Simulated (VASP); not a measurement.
Input of a VASP 6.6.1 run:

File INCAR:

```
PREC = Accurate
ENCUT = 520
EDIFF = 1E-6
ISMEAR = -1
SIGMA = 0.05
LREAL = F
LASPH = T
NELM = 80
ALGO = Normal
ISIF = 2
LWAVE = F
LCHARG = F
GGA = RP
IVDW = 12
NBANDS = 50
```

Contents of KPOINTS:

```
Automatic mesh
0
Gamma
  3 6 6
```

Contents of POSCAR:

```
SnSe
1.0
   11.6439784321      0.0000000000      0.0000000000
    0.0000000000      4.2721777259      0.0000000000
    0.0000000000      0.0000000000      4.5474731880
Sn Se
4 4
Direct
    0.8770000000      0.7500000000      0.9090000000
    0.6230000000      0.2500000000      0.4090000000
    0.3770000000      0.7500000000      0.5910000000
    0.1230000000      0.2500000000      0.0910000000
    0.6430000000      0.7500000000      0.9840000000
    0.8570000000      0.2500000000      0.4840000000
    0.1430000000      0.7500000000      0.5160000000
    0.3570000000      0.2500000000      0.0160000000
```

Potentials or basis: VASP PAW PBE potentials, release 64 (Sn_d, Se).

Command:

```sh
$ cat potpaw_PBE.64/Sn_d/POTCAR potpaw_PBE.64/Se/POTCAR > POTCAR
$ mpirun -np 1 vasp_std > vasp.out
```

Task: What does it give for the largest force?

Result: 0.202 eV/Å.

Task: What does it give for the band gap on the k mesh?

Result: 0.63 eV (least direct gap 0.79 eV).

Task: Predict the dispersion energy per atom.

Result: -1.435 eV.

Task: What does it give for the pressure?

Result: -9.3 GPa.

Stress tensor (GPa, compression positive):
```
 -7.75   0.00   0.00
  0.00  -9.97   0.00
  0.00   0.00 -10.21
```

Caveat: the cell stands under tension; the dispersion term is far too large for a dense solid, which distorts pressure and volume; semilocal functionals underestimate gaps, and a narrow one can read as zero; the PAW data sets were made with another functional, which shifts forces and pressure a little; spin-orbit coupling is left out, which moves the levels of the heavy elements. A k mesh can miss the band edges.

Run time: the RPBE+D3(BJ) single point behind this (8 atoms in its input) needed 3.6 min (wall time) on one MPI rank of AMD EPYC 9R45 (Zen 5). The host was shared, so the time is rough.
